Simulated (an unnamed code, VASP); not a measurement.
One calculation of ZnS, two programs

```
Zn S
1.0
     3.86382    0.00000    0.00000
    -1.93191    3.34617    0.00000
     0.00000    0.00000    6.24574
Zn S
2 2
Cartesian
  0.0000 2.2308 0.0337
  1.9319 1.1154 3.1565
  0.0000 2.2308 2.3710
  1.9319 1.1154 5.4938
```

Change from the starting cell: strain +0.0150 x Voigt [1, 1, 0, 0, 0, 0], atoms carried along.

Alike in both runs: task single point; functional r2SCAN; k mesh 6 × 6 × 4; occupations gaussian, width 0.05 eV; no spin polarisation.

|  | VASP | unnamed code |
| --- | --- | --- |
| version | VASP 6.6.1 | unnamed code |
| potentials or method | VASP PAW PBE potentials, release 64 (Zn, S) | scalar-relativistic, plane waves, PAW |
| plane-wave cutoff (eV) | 520 | 500 |
| valence electrons in the cell | 36 | 36 |

|  | VASP | unnamed code | unnamed code less VASP |
| --- | --- | --- | --- |
| gap on the k mesh at the Fermi level (eV) | 2.67 | 2.66 | -0.007 |
| least direct gap on the mesh (eV) | 2.67 | 2.66 | -0.007 |
| pressure (GPa) | -2.1 | -2.2 | -0.05 |
| traceless stress, the component that is largest in VASP (GPa) | 1.32 | 1.30 | -0.014 |
| rms of the force components (eV/Å) | 0.047 | 0.053 | +0.0057 |

VASP's potentials were made for PBE, not for r2SCAN. Atom by atom the forces differ by 0.006 eV/Å (rms over components).

Run times:

|  | VASP | unnamed code |
| --- | --- | --- |
| wall time | not given | 6.7 s |
| run on | 1 core | 1 thread |
| processor | Intel Xeon 6975P-C (Granite Rapids) | Intel Xeon at 2.7 GHz |
| launch command | `mpirun -np 1 vasp_std > vasp.out` | `dft run input.yaml --threads 1 --pin off --max-ram 2560MiB --backend cpu --events-out ev --progress --plain --runs-dir out` |

Each time is that of a single run on a shared host, so it is rough. A run may also have computed things that aren't shown. The unnamed code was a development build.
